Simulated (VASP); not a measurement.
# MgZrH4 (Cmmm) in VASP: further runs, part 2 of 2

VASP 6.6.1. The steps go on from the part before.

## (3) Single point, PBE

This run uses another cell than the first one, of 9.52 Å³/atom.

File INCAR:

```
PREC = Accurate
ENCUT = 600
EDIFF = 1E-6
ISMEAR = 0
SIGMA = 0.1
LREAL = False
LASPH = True
NELM = 120
ALGO = Normal
ISIF = 2
LWAVE = False
LCHARG = True
GGA = PE
LELF = True
LVHAR = True
NBANDS = 18
GGA_COMPAT = False
```

File KPOINTS:

```
regular mesh
0
Gamma
  4 4 6
```

File POSCAR:

```
MgZrH4
1.0
    2.8340588469     -2.8534953753      0.0000000000
    2.8340588469      2.8534953753      0.0000000000
    0.0000000000      0.0000000000      3.5333491943
Mg Zr H
1 1 4
Direct
    0.5000000000      0.5000000000      0.0000000000
    0.0000000000      0.0000000000      0.5000000000
    0.1709897744      0.1709897744      0.0000000000
    0.8290102256      0.8290102256      0.0000000000
    0.5000000000      0.0000000000      0.5000000000
    0.0000000000      0.5000000000      0.5000000000
```

Potentials or basis: VASP PAW PBE potentials, release 64 (Mg, Zr_sv, H).

Started as:

```console
> cat potpaw_PBE.64/Mg/POTCAR potpaw_PBE.64/Zr_sv/POTCAR potpaw_PBE.64/H/POTCAR > POTCAR
> mpirun -np 1 vasp_std > vasp.out
```

OUTCAR:

```text
PREC = Accurate
   ENCUT = 600
   EDIFF = 1E-6
   ISMEAR = 0
   LREAL = False
   LASPH = True
   NELM = 120
   ISIF = 2
   GGA = PE

 ion  position               nearest neighbor table
   1  0.500  0.500  0.000-   3 1.86   4 1.86   2 3.34   2 3.34   2 3.34   2 3.34   2 3.36   2 3.36
                             2 3.36   2 3.36
   2  0.000  0.000  0.500-   5 2.01   6 2.01   6 2.01   5 2.01   3 2.02   4 2.02   3 2.02   4 2.02
                             1 3.34   1 3.34   1 3.34   1 3.34   1 3.36   1 3.36   1 3.36   1 3.36
   3  0.171  0.171  0.000-   1 1.86   2 2.02   2 2.02
   4  0.829  0.829  0.000-   1 1.86   2 2.02   2 2.02
   5  0.500  0.000  0.500-   2 2.01   2 2.01
   6  0.000  0.500  0.500-   2 2.01   2 2.01

  LATTYP: Found a base centered orthorhombic cell.
 ALAT       =     5.6681176938
 B/A-ratio  =     1.0068581951
 C/A-ratio  =     0.6233725877

  Lattice vectors:

 A1 = (   2.8340588469,  -2.8534953753,   0.0000000000)
 A2 = (   2.8340588469,   2.8534953753,   0.0000000000)
 A3 = (   0.0000000000,   0.0000000000,   3.5333491943)

Analysis of symmetry for initial positions (statically):
=====================================================================
 Subroutine PRICEL returns:
 Original cell was already a primitive cell.

 Routine SETGRP: Setting up the symmetry group for a
 base centered orthorhombic supercell.

 Subroutine GETGRP returns: Found  8 space group operations
 (whereof  8 operations were pure point group operations)
 out of a pool of  8 trial point group operations.

The static configuration has the point symmetry D_2h.

Analysis of symmetry for dynamics (positions and initial velocities):
=====================================================================
 Subroutine PRICEL returns:
 Original cell was already a primitive cell.

 Routine SETGRP: Setting up the symmetry group for a
 base centered orthorhombic supercell.

 Subroutine GETGRP returns: Found  8 space group operations
[... 133 lines left out ...]
  Fermi-wavevector in a.u.,A,eV,Ry     =   1.113862  2.104894 16.880599  1.240689
  Thomas-Fermi vector in A             =   2.250451
   LORBIT       =      0    0 simple, 1 ext, 2 COOP (PROOUT), +10 PAW based schemes
   GGA     = PE    functional components
   LHFCALC =     F    Hartree Fock is set to
   AEXX    =    0.0000 exact exchange contribution
   IVDW    =     0    specifies the selected vdW correction
   LEPSILON=     F    determine dielectric tensor
   LRPA    =     F    only Hartree local field effects (RPA)
 non-spin polarized calculation
 Gauss-broadening in eV      SIGMA  =   0.10
  energy-cutoff  :      600.00
  volume of cell :       57.15
 maximum number of plane-waves:      1922
   NGX = 17   NGY = 17   NGZ = 15

 number of electron      18.0000004 magnetization

 Free energy of the ion-electron system (eV)
  ---------------------------------------------------
  ext. energy  EPLUGINS =         0.00000000
  ---------------------------------------------------
  free energy    TOTEN  =       -24.75373482 eV

  energy without entropy =      -24.74666811  energy(sigma->0) =      -24.75020146

 E-fermi :   5.0040     XC(G=0):  -9.9428

 val. band max:        4.9506094886   @ k =   0.2500   0.0000   0.3333
 cond. band min:       5.0047850499   @ k =   0.2500   0.2500   0.5000
 fundamental gap:      0.0541755612
 Fermi energy:         5.0039709300

 k-point     1 :       0.0000    0.0000    0.0000
  band No.  band energies     occupation
      1     -43.9134      2.00000
      2     -21.9932      2.00000
      3     -21.9616      2.00000
      4     -21.8543      2.00000
      5      -4.1169      2.00000
      6      -0.2417      2.00000
[... 481 lines left out ...]
      5      -0.5185      2.00000
      6      -0.3795      2.00000
[... 10 lines left out ...]
     17      13.7955      0.00000
     18      14.7834      0.00000

 [... further k-points ...]

------------------------ aborting loop because EDIFF is reached ----------------------------------------

  FORCE on cell =-STRESS in cart. coord.  units (eV):
  Direction    XX          YY          ZZ          XY          YZ          ZX
  --------------------------------------------------------------------------------------
  -------------------------------------------------------------------------------------
  Total        0.5890622      0.5705078     -1.1824039      0.0000000      0.0000000      0.0000000
  in kB       16.5146408     15.9944609    -33.1492593      0.0000000      0.0000000      0.0000000
  external PRESSURE =      -0.2133859 kB  Pullay stress =       0.0000000 kB

 VOLUME and BASIS-vectors are now :
 -----------------------------------------------------------------------------
  energy-cutoff  :      600.00
  volume of cell :       57.15
      direct lattice vectors                 reciprocal lattice vectors
     2.834058847 -2.853495375  0.000000000     0.176425412 -0.175223694  0.000000000
     2.834058847  2.853495375  0.000000000     0.176425412  0.175223694  0.000000000
     0.000000000  0.000000000  3.533349194     0.000000000  0.000000000  0.283017597

 POSITION                                       TOTAL-FORCE (eV/Angst)
 -----------------------------------------------------------------------------------
      2.83406      0.00000      0.00000         0.000000     -0.000000      0.000000
      0.00000      0.00000      1.76667         0.000000     -0.000000      0.000000
      0.96919      0.00000      0.00000         0.012106     -0.000000      0.000000
      4.69893      0.00000      0.00000        -0.012106     -0.000000     -0.000000
      1.41703     -1.42675      1.76667         0.000000     -0.000000      0.000000
      1.41703      1.42675      1.76667         0.000000      0.000000      0.000000
 -----------------------------------------------------------------------------------
    total drift:                                0.000000      0.000000      0.000000

  FREE ENERGIE OF THE ION-ELECTRON SYSTEM (eV)
  ---------------------------------------------------
  free  energy   TOTEN  =       -24.7537348153 eV

  energy  without entropy=      -24.7466681117  energy(sigma->0) =      -24.75020146
```

Wall time 17 s (1 thread of Intel Xeon 8481C, shared host); peak memory 0.2 GiB.

Results:

```
Free energy            : -24.7537 eV
Pressure               : 0.0 GPa
Largest force          : 0.012 eV/Å
Band gap on the k mesh : zero (bands 9 and 10 overlap by 3.25 eV)
```

Forces in eV/Å, atoms in the order of the input:
```
Mg   0.000  0.000  0.000
Zr   0.000  0.000  0.000
H    0.012  0.000  0.000
H   -0.012  0.000  0.000
H    0.000  0.000  0.000
H    0.000  0.000  0.000
```

Stress tensor (GPa, compression positive):
```
 1.65  0.00  0.00
 0.00  1.60  0.00
 0.00  0.00 -3.31
```

Caveat: the k points lie up to 0.39 Å⁻¹ apart, too coarse for converged energies and pressures of a metal.

The gap in the log of VASP goes by the Fermi energy; the results here count the filled bands.